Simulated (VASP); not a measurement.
# CdAu2S2 (P4/mmm) in VASP: notebook, part 2 of 2

VASP 6.6.1.

## (3) Relaxation of cell and atoms, PBE

This run uses another cell than the first one, of 22.01 Å³/atom.

File INCAR:

```
ALGO = Fast
EDIFF = 1E-6
EDIFFG = -0.04
ENCUT = 600
GGA = PE
IBRION = 2
ISIF = 3
ISMEAR = 0
LASPH = True
LCHARG = False
LREAL = False
LWAVE = False
NELM = 100
NSW = 90
PREC = Accurate
SIGMA = 0.1
```

File KPOINTS:

```
k-points
0
Gamma
  4 4 4
```

File POSCAR:

```
CdAu2S2
1.0
    4.3424059700      0.0000000000      0.0000000000
    0.0000000000      4.3424059700      0.0000000000
    0.0000000000      0.0000000000      5.8349476500
Cd S Au
1 2 2
Direct
    0.0000000000      0.0000000000      0.0000000000
    0.5000000000      0.0000000000      0.5000000000
    0.0000000000      0.5000000000      0.5000000000
    0.5000000000      0.5000000000      0.7053193400
    0.5000000000      0.5000000000      0.2946806600
```

Potentials or basis: VASP PAW PBE potentials, release 64 (Cd, S, Au).

Started as:

```
$ cat potpaw_PBE.64/Cd/POTCAR potpaw_PBE.64/S/POTCAR potpaw_PBE.64/Au/POTCAR > POTCAR
$ mpirun -np 1 vasp_std > vasp.out
```

OUTCAR:

```text
EDIFF = 1E-6
   EDIFFG = -0.04
   ENCUT = 600
   GGA = PE
   IBRION = 2
   ISIF = 3
   ISMEAR = 0
   LASPH = True
   LREAL = False
   NELM = 100
   NSW = 90
   PREC = Accurate

 ion  position               nearest neighbor table
   1  0.000  0.000  0.000-   4 3.52   5 3.52   4 3.52   5 3.52   4 3.52   5 3.52   4 3.52   5 3.52

   2  0.500  0.000  0.500-   4 2.48   5 2.48   4 2.48   5 2.48
   3  0.000  0.500  0.500-   4 2.48   5 2.48   4 2.48   5 2.48
   4  0.500  0.500  0.705-   5 2.40   3 2.48   2 2.48   2 2.48   3 2.48   5 3.44   1 3.52   1 3.52
                             1 3.52   1 3.52
   5  0.500  0.500  0.295-   4 2.40   3 2.48   2 2.48   2 2.48   3 2.48   4 3.44   1 3.52   1 3.52
                             1 3.52   1 3.52

  LATTYP: Found a simple tetragonal cell.
 ALAT       =     4.3424059700
 C/A-ratio  =     1.3437130684

  Lattice vectors:

 A1 = (   4.3424059700,   0.0000000000,   0.0000000000)
 A2 = (   0.0000000000,   4.3424059700,   0.0000000000)
 A3 = (   0.0000000000,   0.0000000000,   5.8349476500)

Analysis of symmetry for initial positions (statically):
=====================================================================
 Subroutine PRICEL returns:
 Original cell was already a primitive cell.

 Routine SETGRP: Setting up the symmetry group for a
[... 164 lines left out ...]
 Free energy of the ion-electron system (eV)
  ---------------------------------------------------
  ext. energy  EPLUGINS =         0.00000000
  ---------------------------------------------------
  free energy    TOTEN  =       -11.10650361 eV

  energy without entropy =      -11.07401580  energy(sigma->0) =      -11.09025971

------------------------ aborting loop because EDIFF is reached ----------------------------------------

  FORCE on cell =-STRESS in cart. coord.  units (eV):
  Direction    XX          YY          ZZ          XY          YZ          ZX
  --------------------------------------------------------------------------------------
  -------------------------------------------------------------------------------------
  Total        5.6992961      5.6992961     10.6459414      0.0000000      0.0000000      0.0000000
  in kB       82.9915718     82.9915718    155.0232525      0.0000000      0.0000000      0.0000000
  external PRESSURE =     107.0021320 kB  Pullay stress =       0.0000000 kB
[... 1195 lines left out ...]
     26       8.3155      0.00000
     27       8.4948      0.00000

[... ionic steps 4 to 24 ...]

--------------------------------------- Ionic step       25  -------------------------------------------

 number of electron      45.9999995 magnetization

------------------------ aborting loop because EDIFF is reached ----------------------------------------
[... 73 lines left out ...]
--------------------------------------- Ionic step       27  -------------------------------------------

 number of electron      45.9999998 magnetization

 Free energy of the ion-electron system (eV)
  ---------------------------------------------------
  ext. energy  EPLUGINS =         0.00000000
  ---------------------------------------------------
  free energy    TOTEN  =       -13.99554489 eV

  energy without entropy =      -13.99118552  energy(sigma->0) =      -13.99336520

 E-fermi :   5.8808     XC(G=0): -11.0081

 val. band max:        5.7581488411   @ k =   0.5000   0.2500   0.2500
 cond. band min:       5.9596642807   @ k =   0.0000   0.0000   0.5000
 fundamental gap:      0.2015154396
 Fermi energy:         5.8807762296
[... 570 lines left out ...]
  FREE ENERGIE OF THE ION-ELECTRON SYSTEM (eV)
  ---------------------------------------------------
  free  energy   TOTEN  =       -13.9955448859 eV

  energy  without entropy=      -13.9911855167  energy(sigma->0) =      -13.99336520

 reached required accuracy - stopping structural energy minimisation
```

OSZICAR:

```text
N       E                     dE             d eps       ncg     rms          rms(c)
DAV:   1     0.339809182934E+03    0.33981E+03   -0.25107E+04   988   0.177E+03
DAV:   2     0.727951847828E+01   -0.33253E+03   -0.32269E+03  1096   0.366E+02
DAV:   3    -0.128087904166E+02   -0.20088E+02   -0.19359E+02  1163   0.839E+01
DAV:   4    -0.133122974673E+02   -0.50351E+00   -0.49804E+00  1062   0.122E+01
[... 317 lines left out ...]
RMM:   2    -0.139955134448E+02   -0.42861E-04   -0.38955E-03   972   0.447E-01    0.536E-02
RMM:   3    -0.139955369379E+02   -0.23493E-04   -0.59984E-04   979   0.152E-01    0.307E-02
RMM:   4    -0.139955422933E+02   -0.53554E-05   -0.10591E-04   978   0.584E-02    0.121E-02
RMM:   5    -0.139955443190E+02   -0.20257E-05   -0.24180E-05   891   0.284E-02    0.334E-03
RMM:   6    -0.139955448859E+02   -0.56694E-06   -0.52832E-06   712   0.126E-02
  27 F= -.13995545E+02 E0= -.13993365E+02  d E =-.530952E-02
```

CONTCAR:

```text
CdAu2S2
   1.00000000000000
     3.6011371118622231   -0.0000000000000000   -0.0000000000000000
    -0.0000000000000000    3.6011371118622231   -0.0000000000000000
     0.0000000000000000    0.0000000000000000    7.5516767728457177
  Cd              S               Au
     1     2     2
Direct
     0.0000000000000000    1.0000000000000000    0.0000000000000000
     0.5000000000000000    1.0000000000000000    0.5000000000000000
     0.0000000000000000    0.5000000000000000    0.5000000000000000
     0.5000000000000000    0.5000000000000000    0.8132043410988471
     0.5000000000000000    0.5000000000000000    0.1867956589011529

  0.00000000E+00  0.00000000E+00  0.00000000E+00
  0.00000000E+00  0.00000000E+00  0.00000000E+00
  0.00000000E+00  0.00000000E+00  0.00000000E+00
  0.00000000E+00  0.00000000E+00  0.00000000E+00
  0.00000000E+00  0.00000000E+00  0.00000000E+00
```

Run time: 9.9 min. Hardware: 1 thread of Intel Xeon Platinum 8559C (Emerald Rapids), shared host; peak memory 0.29 GiB.

Results:

```yaml
Free_energy: -13.9955 eV
Relaxed_volume: 19.59 Å³/atom
Relaxed_cell: a = 3.601 Å, b = 3.601 Å, c = 7.552 Å, α = 90.00°, β = 90.00°, γ = 90.00°
Space_group_after_relaxing_to_0.1_Å: P4/mmm (No. 123)
Energy_gained_by_relaxing: 577.8 meV/atom
Ionic_steps: 27
Pressure_after_relaxing: 0.0 GPa
Band_gap_on_the_k_mesh: zero (bands 23 and 24 overlap by 3.83 eV)
```

Forces in eV/Å, atoms in the order of the input:
```
Cd   0.000  0.000  0.000
S    0.000  0.000  0.000
S    0.000  0.000  0.000
Au   0.000  0.000 -0.002
Au   0.000  0.000  0.002
```

Step by step:
| step | energy change (eV) | largest force (eV/Å) | pressure (GPa) | volume (Å³) |
| --- | --- | --- | --- | --- |
| 1 | 0.0000 | 6.4966 | 10.70 | 110.03 |
| 2 | -0.7696 | 0.0148 | -9.19 | 135.04 |
| 3 | -1.2232 | 1.0150 | -4.58 | 122.52 |
| 4 | -1.2237 | 1.0545 | -4.40 | 122.26 |
| 5 | -1.5851 | 1.3043 | -2.84 | 113.72 |
| 6 | -1.5417 | 0.5094 | 15.18 | 90.48 |
| 7 | -1.8239 | 1.5515 | 0.32 | 105.63 |
| 8 | -1.8680 | 1.0160 | 7.55 | 96.03 |
| 9 | -1.9066 | 1.4662 | 3.61 | 100.33 |
| 10 | -2.0725 | 0.1901 | 3.54 | 99.32 |
| 11 | -2.0823 | 0.2354 | 3.75 | 99.05 |
| 12 | -2.3192 | 0.5590 | 0.10 | 102.12 |
| 13 | -2.4494 | 1.2635 | -4.18 | 107.88 |
| 14 | -2.6772 | 0.5377 | -4.44 | 106.36 |
| 15 | -2.7946 | 0.1199 | -4.04 | 104.42 |
| 16 | -2.8166 | 0.0729 | -3.66 | 103.62 |
| 17 | -2.8520 | 0.0447 | -2.55 | 101.88 |
| 18 | -2.7849 | 0.2941 | 1.45 | 97.90 |
| 19 | -2.8623 | 0.0843 | -2.14 | 101.32 |
| 20 | -2.8622 | 0.1663 | -0.60 | 99.67 |
| 21 | -2.8682 | 0.1112 | -1.79 | 100.88 |
| 22 | -2.8702 | 0.1283 | -1.53 | 100.58 |
| 23 | -2.8834 | 0.2008 | -0.13 | 98.64 |
| 24 | -2.8837 | 0.2146 | 0.10 | 98.31 |
| 25 | -2.8868 | 0.1349 | 0.07 | 98.17 |
| 26 | -2.8888 | 0.0452 | 0.03 | 98.01 |
| 27 | -2.8890 | 0.0021 | 0.02 | 97.93 |

Final structure:
```cif
data_structure
_symmetry_space_group_name_H-M 'P 1'
_symmetry_Int_Tables_number 1
_cell_length_a 3.6011
_cell_length_b 3.6011
_cell_length_c 7.5517
_cell_angle_alpha 90.000
_cell_angle_beta 90.000
_cell_angle_gamma 90.000
_cell_volume 97.93
loop_
_atom_site_label
_atom_site_type_symbol
_atom_site_fract_x
_atom_site_fract_y
_atom_site_fract_z
_atom_site_occupancy
Cd1 Cd 0.00000 0.00000 0.00000 1
S1 S 0.50000 0.00000 0.50000 1
S2 S 0.00000 0.50000 0.50000 1
Au1 Au 0.50000 0.50000 0.81320 1
Au2 Au 0.50000 0.50000 0.18680 1
```

Caveat: the k points lie up to 0.44 Å⁻¹ apart in the final cell, too coarse for converged energies and pressures of a metal; a cell axis changed by over 15 % at a fixed basis, so the end point is rough; spin-orbit coupling is left out, which moves the levels of the heavy elements.
